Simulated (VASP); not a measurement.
The system is DyMgF.

```
Dy Mg F
1.0
     3.96615    0.00000    0.00000
    -1.98308    3.43479    0.00000
     0.00000    0.00000    4.45897
Dy Mg F
1 1 1
Cartesian
  1.9831 1.1449 0.0000
  0.0000 0.0000 2.2295
  0.0000 2.2899 2.2295
```

The cell was generated, and may not be a known phase.

```yaml
Program: VASP 6.6.1
Task: relaxation of cell and atoms
Functional: PBE
Potentials_or_basis: VASP PAW PBE potentials, release 64 (Dy_3, Mg, F), 4f in core
Cutoff: 600 eV
k_mesh: 6 × 6 × 5
Occupations: gaussian, width 0.2 eV
Spin: no spin polarisation
```

At the start: pressure 2.0 GPa; volume 20.25 Å³/atom.

Task: How do energy, volume and symmetry change on relaxing?

Result: Over 13 steps the energy falls by 230.2 meV/atom and the volume is 21.43 Å³/atom (+5.8 %); space group P-6m2 (No. 187, to 0.1 Å) before and after.

Step by step:
| step | energy change (eV) | largest force (eV/Å) | pressure (GPa) | volume (Å³) |
| --- | --- | --- | --- | --- |
| 1 | 0.0000 | 0.0000 | 2.02 | 60.74 |
| 2 | -0.0505 | 0.0000 | 0.27 | 62.99 |
| 3 | -0.1010 | 0.0000 | -2.79 | 68.20 |
| 4 | -0.1305 | 0.0000 | -2.92 | 68.53 |
| 5 | -0.2281 | 0.0000 | -3.29 | 69.42 |
| 6 | -0.4257 | 0.0000 | -4.06 | 70.80 |
| 7 | -0.5049 | 0.0000 | -5.80 | 72.09 |
| 8 | -0.5337 | 0.0000 | -4.77 | 71.56 |
| 9 | -0.5513 | 0.0000 | -5.04 | 71.76 |
| 10 | -0.6579 | 0.0000 | -2.40 | 67.10 |
| 11 | -0.6593 | 0.0000 | -2.06 | 66.64 |
| 12 | -0.6863 | 0.0000 | -0.80 | 65.12 |
| 13 | -0.6907 | 0.0000 | -0.10 | 64.29 |

Final structure:
```cif
data_structure
_symmetry_space_group_name_H-M 'P 1'
_symmetry_Int_Tables_number 1
_cell_length_a 3.5171
_cell_length_b 3.5171
_cell_length_c 6.0008
_cell_angle_alpha 90.000
_cell_angle_beta 90.000
_cell_angle_gamma 120.000
_cell_volume 64.29
loop_
_atom_site_label
_atom_site_type_symbol
_atom_site_fract_x
_atom_site_fract_y
_atom_site_fract_z
_atom_site_occupancy
Dy1 Dy 0.66667 0.33333 0.00000 1
Mg1 Mg 0.00000 0.00000 0.50000 1
F1 F 0.33333 0.66667 0.50000 1
```

Caveat: a cell axis changed by over 15 % at a fixed basis, so the end point is rough; the run has no spin polarisation.

The PBE cell relaxation behind this (3 atoms in its input) needed 3 min of wall time on one MPI rank of Intel Xeon 8481C. The command was `mpirun -np 1 vasp_std > vasp.out`. The host was shared, so the time is rough.
